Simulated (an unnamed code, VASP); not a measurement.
# Two plane-wave programs on TiTe2

```
Ti Te
1.0
     3.87143    0.00000    0.00000
    -1.93571    3.35275    0.00000
     0.00000    0.00000    6.17310
Ti Te
1 2
Direct
  0.00000 0.00000 0.00000
  0.66667 0.33333 0.26280
  0.33333 0.66667 0.73720
```

Change from the starting cell: strain +0.025 along x and y, -0.050 along z, atoms carried along.

Alike in both runs: task single point; functional PBE; k mesh 12 × 12 × 8; occupations gaussian, width 0.15 eV; no spin polarisation.

|  | VASP | unnamed code |
| --- | --- | --- |
| version | VASP 6.6.1 | unnamed code |
| potentials or method | VASP PAW PBE potentials, release 64 (Ti_sv, Te) | scalar-relativistic, plane waves, PAW |
| plane-wave cutoff (eV) | 520 | 420 |
| valence electrons in the cell | 24 | 44 |

VASP gave:

| Property | Result |
| --- | --- |
| gap on the k mesh at the Fermi level (eV) | none |
| pressure (GPa) | 1.4 |
| traceless stress, the component that is largest in VASP (GPa) | 2.87 |
| rms of the force components (eV/Å) | 0.135 |

Task: Estimate the unnamed code's values.

Result: gap on the k mesh at the Fermi level (eV): none; pressure (GPa): 1.4; traceless stress, the component that is largest in VASP (GPa): 2.87; rms of the force components (eV/Å): 0.130.

Atom by atom the forces differ by 0.004 eV/Å (rms over components). A gap of «none» marks a metal or a gap that the smearing closes. VASP's potentials hold 24 valence electrons a cell and the unnamed code's 44, so a difference there can come from the potentials and not from the codes.

Spin-orbit coupling is off throughout.

How long it took:

- unnamed code: 14 s of wall time on 1 thread of an Arm Neoverse V2, started by `dft run input.yaml --threads 1 --pin off --max-ram 2560MiB --backend cpu --events-out ev --progress --plain --runs-dir out`.

Each run was timed once on a host shared with other jobs, which can slow it. A run may also have computed things that aren't shown. The unnamed code was a development build. These times show the scale of the cost.
